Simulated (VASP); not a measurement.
# Ga2Sb2CO in VASP: a series of runs

Runs on Ga2Sb2CO. Level: PBE+D3(BJ). Tasks: single point.

All numbers are computed with VASP 6.6.1; they aren't measurements. Logs are shortened: lines on timing, memory, paths and dates and some standing lists are left out, and cuts for length are marked.

## 1. The cell of the first run

The cell holds a slab with vacuum, 6 atoms: a = 4.334 Å, b = 4.334 Å, c = 23.320 Å, α = 90.00°, β = 90.00°, γ = 120.00°.

## 2. Single point, PBE+D3(BJ)

File INCAR:

```
PREC = Accurate
ENCUT = 520
EDIFF = 1E-6
ISMEAR = 0
SIGMA = 0.1
LREAL = F
LASPH = T
NELM = 100
ALGO = Normal
ISIF = 2
LWAVE = F
LCHARG = T
LDIPOL = T
IDIPOL = 3
DIPOL = 0.5 0.5 0.361
GGA = PE
IVDW = 12
LELF = T
LVHAR = T
LVACPOTAV = T
NBANDS = 32
```

File KPOINTS:

```
regular mesh
0
Gamma
  6 6 1
```

File POSCAR:

```
Ga2Sb2CO
1.0
    4.3343814621      0.0000000000      0.0000000000
   -2.1671907311      3.7536844559      0.0000000000
    0.0000000000      0.0000000000     23.3197422777
Sb Ga O C
2 2 1 1
Direct
    0.0000000000      0.0000000000      0.1715284823
    0.3333333333      0.6666666667      0.3301590654
    0.3333333333      0.6666666667      0.2094685204
    0.6666666667      0.3333333333      0.3632005095
    0.6666666667      0.5555555556      0.5218643557
    0.6666666667      0.5555555556      0.5711787943
```

Potentials or basis: VASP PAW PBE potentials, release 64 (Sb, Ga_d, O, C).

Run with:

```console
$ cat potpaw_PBE.64/Sb/POTCAR potpaw_PBE.64/Ga_d/POTCAR potpaw_PBE.64/O/POTCAR potpaw_PBE.64/C/POTCAR > POTCAR
$ mpirun -np 1 vasp_std > vasp.out
```

OUTCAR:

```text
PREC = Accurate
   ENCUT = 520
   EDIFF = 1E-6
   ISMEAR = 0
   LREAL = F
   LASPH = T
   NELM = 100
   ISIF = 2
   GGA = PE
   IVDW = 12
 IVDW          = 12

 ion  position               nearest neighbor table
   1  0.000  0.000  0.172-   3 2.65   3 2.65   3 2.65
   2  0.333  0.667  0.330-   4 2.62   4 2.62   4 2.62   3 2.81
   3  0.333  0.667  0.209-   1 2.65   1 2.65   1 2.65   2 2.81
   4  0.667  0.333  0.363-   2 2.62   2 2.62   2 2.62
   5  0.667  0.556  0.522-   6 1.15
   6  0.667  0.556  0.571-   5 1.15

  LATTYP: Found a hexagonal cell.
 ALAT       =     4.3343814621
 C/A-ratio  =     5.3801776520

  Lattice vectors:

 A1 = (   4.3343814621,   0.0000000000,   0.0000000000)
 A2 = (  -2.1671907311,   3.7536844559,   0.0000000000)
 A3 = (   0.0000000000,   0.0000000000,  23.3197422777)

Analysis of symmetry for initial positions (statically):
=====================================================================
 Subroutine PRICEL returns:
 Original cell was already a primitive cell.

 Routine SETGRP: Setting up the symmetry group for a
 hexagonal supercell.

 Subroutine GETGRP returns: Found  1 space group operations
 (whereof  1 operations were pure point group operations)
 out of a pool of 24 trial point group operations.

The static configuration has the point symmetry C_1 .

Analysis of symmetry for dynamics (positions and initial velocities):
=====================================================================
 Subroutine PRICEL returns:
 Original cell was already a primitive cell.

 Routine SETGRP: Setting up the symmetry group for a
 hexagonal supercell.

 Subroutine GETGRP returns: Found  1 space group operations
 (whereof  1 operations were pure point group operations)
 out of a pool of 24 trial point group operations.

The dynamic configuration has the point symmetry C_1 .

 Subroutine INISYM returns: Found  1 space group operations
 (whereof  1 operations are pure point group operations),
 and found     1 'primitive' translations

----------------------------------------------------------------------------------------

                                     Primitive cell

  volume of cell :     379.4099

  direct lattice vectors                    reciprocal lattice vectors
     4.334381462  0.000000000  0.000000000     0.230713427  0.133202459  0.000000000
    -2.167190731  3.753684456  0.000000000     0.000000000  0.266404918  0.000000000
     0.000000000  0.000000000 23.319742278     0.000000000  0.000000000  0.042882121

  length of vectors
     4.334381462  4.334381462 23.319742278     0.266404918  0.266404918  0.042882121

  position of ions in fractional coordinates (direct lattice)
     0.000000000  0.000000000  0.171528482
     0.333333333  0.666666667  0.330159065
     0.333333333  0.666666667  0.209468520
     0.666666667  0.333333333  0.363200509
     0.666666667  0.555555556  0.521864356
     0.666666667  0.555555556  0.571178794

  ion indices of the primitive-cell ions
   primitive index   ion index
                 1           1
                 2           2
                 3           3
                 4           4
                 5           5
                 6           6

----------------------------------------------------------------------------------------

 KPOINTS: regular mesh

Automatic generation of k-mesh.
 Grid dimensions read from file:
 generate k-points for:    6    6    1

 Generating k-lattice:

  Cartesian coordinates                     Fractional coordinates (reciprocal lattice)
     0.038452238  0.022200410  0.000000000     0.166666667  0.000000000  0.000000000
     0.000000000  0.044400820  0.000000000     0.000000000  0.166666667  0.000000000
     0.000000000  0.000000000  0.042882121     0.000000000  0.000000000  1.000000000

  Length of vectors
     0.044400820  0.044400820  0.042882121

  Shift w.r.t. Gamma in fractional coordinates (k-lattice)
     0.000000000  0.000000000  0.000000000

 Subroutine IBZKPT returns following result:
 ===========================================

 Found     20 irreducible k-points:

 Following reciprocal coordinates:
            Coordinates               Weight
  0.000000  0.000000  0.000000      1.000000
  0.166667  0.000000  0.000000      2.000000
  0.000000  0.166667  0.000000      2.000000
 -0.166667  0.166667  0.000000      2.000000
  0.333333  0.000000  0.000000      2.000000
  0.000000  0.333333  0.000000      2.000000
[... 12 lines left out ...]
  0.500000 -0.166667  0.000000      2.000000
  0.333333  0.333333  0.000000      2.000000
   k-points           NKPTS =     20   k-points in BZ     NKDIM =     20   number of bands    NBANDS=     32
   number of dos      NEDOS =    301   number of ions     NIONS =      6
   total plane-waves  NPLWV = 184320
   dimension x,y,z NGX =    32 NGY =   32 NGZ =  180
   dimension x,y,z NGXF=    64 NGYF=   64 NGZF=  360
   ions per type =               2   2   1   1
   NGX,Y,Z   is equivalent  to a cutoff of  12.27, 12.27, 12.83 a.u.
   NGXF,Y,Z  is equivalent  to a cutoff of  24.55, 24.55, 25.66 a.u.
 SYSTEM =  unknown system
   PREC   = accura    normal or accurate (medium, high low for compatibility)
   ISTART =      0    job   : 0-new  1-cont  2-samecut
   ICHARG =      2    charge: 1-file 2-atom 10-const
   ISPIN  =      1    spin polarized calculation?
   LNONCOLLINEAR =      F non collinear calculations
   LSORBIT =      F    spin-orbit coupling
   LASPH  =      T    aspherical Exc in radial PAW
   ENCUT  =  520.0 eV  38.22 Ry    6.18 a.u.   8.06  8.06 43.36*2*pi/ulx,y,z
   NELM   =    100;   NELMIN=  2; NELMDL= -5     # of ELM steps
   EDIFF  = 0.1E-05   stopping-criterion for ELM
   LREAL  =      F    real-space projection
   EDIFFG = 0.1E-04   stopping-criterion for IOM
   NSW    =      0    number of steps for IOM
   IBRION =     -1    ionic relax: 0-MD 1-quasi-New 2-CG
   NFREE  =      0    steps in history (QN), initial steepest desc. (CG)
   ISIF   =      2    stress and relaxation
   ISYM   =      2    0-nonsym 1-usesym 2-fastsym
   POTIM  = 0.5000    time-step for ionic-motion
   TEBEG  =    0.0;   TEEND  =   0.0 temperature during run
   PSTRESS=    0.0 pullay stress
   NELECT =      46.0000    total number of electrons
   NUPDOWN=      -1.0000    fix difference up-down
   EMIN   =  10.00;   EMAX   =-10.00  energy-range for DOS
   EFERMI =   0.00;   METHOD = LEGACY
   ISMEAR =     0;   SIGMA  =   0.10  broadening in eV -4-tet -1-fermi 0-gaus
   EFERMI_NEDOS =   21; number of points for ismear=-14 and -15
   IALGO  =     38    algorithm
   IMIX   =      4    mixing-type and parameters
     AMIX     =   0.40;   BMIX     =  1.00
     AMIX_MAG =   1.60;   BMIX_MAG =  1.00
  volume/ion in A,a.u.               =      63.23       426.73
  Fermi-wavevector in a.u.,A,eV,Ry     =   0.810260  1.531170  8.932521  0.656522
  Thomas-Fermi vector in A             =   1.919403
   LORBIT       =      0    0 simple, 1 ext, 2 COOP (PROOUT), +10 PAW based schemes
   GGA     = PE    functional components
   LHFCALC =     F    Hartree Fock is set to
   AEXX    =    0.0000 exact exchange contribution
   IVDW    =    12    specifies the selected vdW correction
   LEPSILON=     F    determine dielectric tensor
   LRPA    =     F    only Hartree local field effects (RPA)
 non-spin polarized calculation
 Gauss-broadening in eV      SIGMA  =   0.10
  energy-cutoff  :      520.00
  volume of cell :      379.41
 maximum number of plane-waves:     10242
   NGX = 17   NGY = 17   NGZ = 87

 dipolmoment           0.000000      0.000000      0.000059 electrons x Angstroem

 number of electron      46.0000009 magnetization

 dipolmoment           0.000000      0.000000     -0.103889 electrons x Angstroem

 Free energy of the ion-electron system (eV)
  ---------------------------------------------------
  ext. energy  EPLUGINS =         0.00000000
  ---------------------------------------------------
  free energy    TOTEN  =       -28.26596433 eV

  energy without entropy =      -28.25952710  energy(sigma->0) =      -28.26274571

 E-fermi :  -0.8899     XC(G=0):  -4.2273

 val. band max:       -0.9120180375   @ k =   0.0000   0.0000   0.0000
 cond. band min:      -0.8609121669   @ k =   0.3333   0.3333   0.0000
 fundamental gap:      0.0511058707
 Fermi energy:        -0.8898746020

 k-point     1 :       0.0000    0.0000    0.0000
  band No.  band energies     occupation
      1     -26.8490      2.00000
      2     -16.4633      2.00000
      3     -16.4169      2.00000
      4     -16.4165      2.00000
      5     -16.3554      2.00000
      6     -16.3551      2.00000
[... 24 lines left out ...]
     31       2.4117      0.00000
     32       2.6688      0.00000

 k-point     2 :       0.1667    0.0000    0.0000
  band No.  band energies     occupation
      1     -26.8474      2.00000
      2     -16.4595      2.00000
      3     -16.4211      2.00000
      4     -16.4168      2.00000
      5     -16.3576      2.00000
      6     -16.3511      2.00000
[... 24 lines left out ...]
     31       2.9189      0.00000
     32       2.9481      0.00000

 k-point     3 :       0.0000    0.1667    0.0000
  band No.  band energies     occupation
      1     -26.8474      2.00000
      2     -16.4595      2.00000
      3     -16.4212      2.00000
      4     -16.4167      2.00000
      5     -16.3575      2.00000
      6     -16.3512      2.00000
[... 24 lines left out ...]
     31       2.9236      0.00000
     32       2.9346      0.00000

 k-point     4 :      -0.1667    0.1667    0.0000
  band No.  band energies     occupation
      1     -26.8474      2.00000
      2     -16.4595      2.00000
      3     -16.4209      2.00000
      4     -16.4170      2.00000
      5     -16.3577      2.00000
      6     -16.3510      2.00000
[... 514 lines left out ...]
     31       3.8761      0.00000
     32       4.1334      0.00000

 k-point    19 :       0.5000   -0.1667    0.0000
  band No.  band energies     occupation
      1     -26.8422      2.00000
      2     -16.4479      2.00000
      3     -16.4331      2.00000
      4     -16.4186      2.00000
      5     -16.3634      2.00000
      6     -16.3399      2.00000
[... 24 lines left out ...]
     31       3.7496      0.00000
     32       4.1467      0.00000

 k-point    20 :       0.3333    0.3333    0.0000
  band No.  band energies     occupation
      1     -26.8412      2.00000
      2     -16.4432      2.00000
      3     -16.4366      2.00000
      4     -16.4199      2.00000
      5     -16.3633      2.00000
      6     -16.3394      2.00000
[... 24 lines left out ...]
     31       4.3812      0.00000
     32       4.6135      0.00000

------------------------ aborting loop because EDIFF is reached ----------------------------------------

 Edisp (eV)   -0.97254

 E8    (eV) :    -0.4547

  FORCE on cell =-STRESS in cart. coord.  units (eV):
  Direction    XX          YY          ZZ          XY          YZ          ZX
  --------------------------------------------------------------------------------------
  -------------------------------------------------------------------------------------
  Total      -0.03393    -0.03214    -1.18181    -0.00118     0.00483     0.00554
  in kB      -0.14330    -0.13573    -4.99058    -0.00500     0.02041     0.02339
  external pressure =       -1.76 kB  Pullay stress =        0.00 kB

 VOLUME and BASIS-vectors are now :
 -----------------------------------------------------------------------------
  energy-cutoff  :      520.00
  volume of cell :      379.41
      direct lattice vectors                 reciprocal lattice vectors
     4.334381462  0.000000000  0.000000000     0.230713427  0.133202459  0.000000000
    -2.167190731  3.753684456  0.000000000     0.000000000  0.266404918  0.000000000
     0.000000000  0.000000000 23.319742278     0.000000000  0.000000000  0.042882121

 POSITION                                       TOTAL-FORCE (eV/Angst)
 -----------------------------------------------------------------------------------
      0.00000      0.00000      4.00000        -0.001309      0.000673      0.173461
     -0.00000      2.50246      7.69922         0.001030     -0.001996     -0.011101
     -0.00000      2.50246      4.88475         0.000213     -0.000142     -0.152500
      2.16719      1.25123      8.46974        -0.000388     -0.000982      0.010532
      1.68559      2.08538     12.16974         0.000351      0.004467      0.695254
      1.68559      2.08538     13.31974         0.000104     -0.002020     -0.715646
 -----------------------------------------------------------------------------------
    total drift:                                0.000037      0.000434      0.001320

  FREE ENERGIE OF THE ION-ELECTRON SYSTEM (eV)
  ---------------------------------------------------
  free  energy   TOTEN  =       -29.2385009102 eV

  energy  without entropy=      -29.2320636769  energy(sigma->0) =      -29.23528229

 vacuum level on the upper side and lower side of the slab         2.821         3.979
```

Wall time 3.2 min (1 thread of Intel Xeon 6975P-C (Granite Rapids), shared host); peak memory 0.62 GiB.

What came out:

```yaml
Free_energy: -29.2385 eV
Largest_force: 0.716 eV/Å
Band_gap_on_the_k_mesh: 0.05 eV (least direct gap 0.13 eV)
Dispersion_energy_per_atom: -0.162 eV
```

Forces on the atoms (eV/Å):
```
Sb  -0.001  0.001  0.173
Sb   0.001 -0.002 -0.011
Ga   0.000  0.000 -0.152
Ga   0.000 -0.001  0.011
O    0.000  0.004  0.695
C    0.000 -0.002 -0.716
```

Caveat: spin-orbit coupling is left out, which moves the levels of the heavy elements.

## 3. Single point, PBE+D3(BJ)

File INCAR:

```
PREC = Accurate ; ENCUT = 520
EDIFF = 1E-6 ; ISMEAR = 0
SIGMA = 0.1 ; LREAL = F
LASPH = T ; NELM = 100
ALGO = Normal ; ISIF = 2
LWAVE = F ; LCHARG = F
LDIPOL = T ; IDIPOL = 3
DIPOL = 0.5 0.5 0.361 ; GGA = PE
IVDW = 12 ; NBANDS = 32
```

KPOINTS is that of step 2.

Changes to POSCAR since step 2:

```diff
@@ -12,3 +12,3 @@
     0.6666666667      0.3333333333      0.3632005095
-    0.6666666667      0.5555555556      0.5218643557
-    0.6666666667      0.5555555556      0.5711787943
+    0.6666666667      0.7777777778      0.5218643557
+    0.6666666667      0.7777777778      0.5711787943
```

Potentials or basis: VASP PAW PBE potentials, release 64 (Sb, Ga_d, O, C).

Run with:

```console
$ cat potpaw_PBE.64/Sb/POTCAR potpaw_PBE.64/Ga_d/POTCAR potpaw_PBE.64/O/POTCAR potpaw_PBE.64/C/POTCAR > POTCAR
$ mpirun -np 1 vasp_std > vasp.out
```

Wall time 3.3 min (1 thread of Intel Xeon 6975P-C (Granite Rapids), shared host); peak memory 0.62 GiB.

Results (log left out):

| Quantity | Value |
| --- | --- |
| Free energy | -29.2397 eV |
| Largest force | 0.714 eV/Å |
| Band gap on the k mesh | 0.04 eV (least direct gap 0.14 eV) |
| Dispersion energy per atom | -0.162 eV |

Forces on the atoms (eV/Å):
```
Sb  -0.002  0.000  0.170
Sb   0.000 -0.001 -0.017
Ga   0.000  0.000 -0.146
Ga  -0.002 -0.001  0.022
O    0.004  0.003  0.685
C   -0.001 -0.001 -0.714
```

Levels at points of the mesh, in eV from the valence-band top:
```
           k point  band 21  band 22  band 23  band 24  band 25  band 26
(0.00, 0.00, 0.00)    -1.13     0.00     0.00     0.14     0.88     1.47
(0.50, 0.00, 0.00)    -2.47    -1.30    -1.19     0.41     0.69     1.18
(0.00, 0.50, 0.00)    -2.47    -1.30    -1.19     0.38     0.71     1.17
(0.50, 0.50, 0.00)    -2.47    -1.30    -1.20     0.39     0.71     1.17
```

Caveat: spin-orbit coupling is left out, which moves the levels of the heavy elements.
